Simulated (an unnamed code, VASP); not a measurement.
**Two plane-wave programs on Te5Mo**

```
CELL_PARAMETERS angstrom
7.60139 0.00000 0.00000
0.00000 7.60139 0.00000
0.00000 0.00000 3.53467
ATOMIC_POSITIONS crystal
Te 0.28803 0.00000 0.50000
Te 0.71197 0.00000 0.50000
Te 0.00000 0.28803 0.50000
Te 0.00000 0.71197 0.50000
Te 0.50000 0.50000 0.50000
Mo 0.00000 0.00000 0.00000
```

Alike in both runs: functional PBE; k mesh 4 × 4 × 4; occupations gaussian, width 0.1 eV; no spin polarisation.

The unnamed code relaxed the structure, and its values are those at the end. VASP's run is a single point on that final structure, the one shown.

```csv
,VASP,unnamed code
version,VASP 6.6.1,unnamed code
potentials or method,"VASP PAW PBE potentials, release 64 (Te, Mo_sv)","scalar-relativistic, plane waves, PAW"
plane-wave cutoff (eV),520,420
valence electrons in the cell,44,94
```

The unnamed code gave:

| Property | Result |
| --- | --- |
| gap on the k mesh at the Fermi level (eV) | none |
| pressure (GPa) | 0.0 |
| rms of the force components (eV/Å) | 0.001 |

Task: Which values does VASP return?

Result: gap on the k mesh at the Fermi level (eV): none; pressure (GPa): 0.0; rms of the force components (eV/Å): 0.004.

A gap of «none» marks a metal or a gap that the smearing closes. VASP's potentials hold 44 valence electrons a cell and the unnamed code's 94, so a difference there can come from the potentials and not from the codes.

The k mesh is coarse, so the values compare programs but aren't converged. Spin-orbit coupling is off throughout.

How long it took:

|  | unnamed code | VASP |
| --- | --- | --- |
| wall time | 295 s | not given |
| run on | 1 thread | 1 core |
| processor | Arm Neoverse V1 | virtual AMD Turin |
| launch command | `dft run input.yaml --threads 1 --pin off --max-ram 2560MiB --backend cpu --events-out ev --progress --plain --runs-dir out` | `mpirun -np 1 vasp_std > vasp.out` |

Each time is that of a single run on a host shared with other jobs, which can slow it. The unnamed code's time covers its whole relaxation, of 22 steps. The unnamed code was a development build. These times show the scale of the cost.
